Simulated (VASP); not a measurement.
A run of VASP 6.6.1 is set up as follows.

File INCAR:

```
PREC = Accurate
ENCUT = 520
EDIFF = 1E-6
ISMEAR = 0
SIGMA = 0.02
LREAL = False
LASPH = True
NELM = 100
ALGO = Normal
ISIF = 2
LWAVE = False
LCHARG = False
GGA = PE
NBANDS = 35
```

The input KPOINTS:

```
regular mesh
0
Gamma
  12 12 2
```

The input POSCAR:

```
WS2
1.0
    3.2515306594      0.0000000000      0.0000000000
   -1.6257653297      2.7468907956      0.0000000000
    0.0000000000      0.0000000000     14.7969295512
W S
2 4
Direct
    0.3333333333      0.6666666667      0.2500000000
    0.6666666667      0.3333333333      0.7500000000
    0.3333333333      0.6666666667      0.6443541580
    0.6666666667      0.3333333333      0.1443541580
    0.3333333333      0.6666666667      0.8556458420
    0.6666666667      0.3333333333      0.3556458420
```

Potentials or basis: VASP PAW PBE potentials, release 64 (W_sv, S).

The run is started by

```bash
$ cat potpaw_PBE.64/W_sv/POTCAR potpaw_PBE.64/S/POTCAR > POTCAR
$ mpirun -np 1 vasp_std > vasp.out
```

Task: What does it give for the band gap on the k mesh?

Result: 1.45 eV (least direct gap 1.70 eV).

Task: What does it give for the largest force?

Result: 0.165 eV/Å.

Task: What does it give for the pressure?

Result: -1.2 GPa.

Stress tensor (GPa, compression positive):
```
-3.60  0.00  0.00
 0.00  0.19  0.00
 0.00  0.00 -0.10
```

Caveat: the cell differs from its parent crystal (uniaxial strain along a: +2.0 %); spin-orbit coupling is left out, which moves the levels of the heavy elements; this functional lacks dispersion, which binds layers or chains, so the pressure and a relaxed spacing across them are unreliable. A k mesh can miss the band edges.

The PBE single point behind this (6 atoms in its input) needed 5.6 min on one MPI rank of Intel Xeon 8259CL. The host was shared with other jobs, which can slow a run.
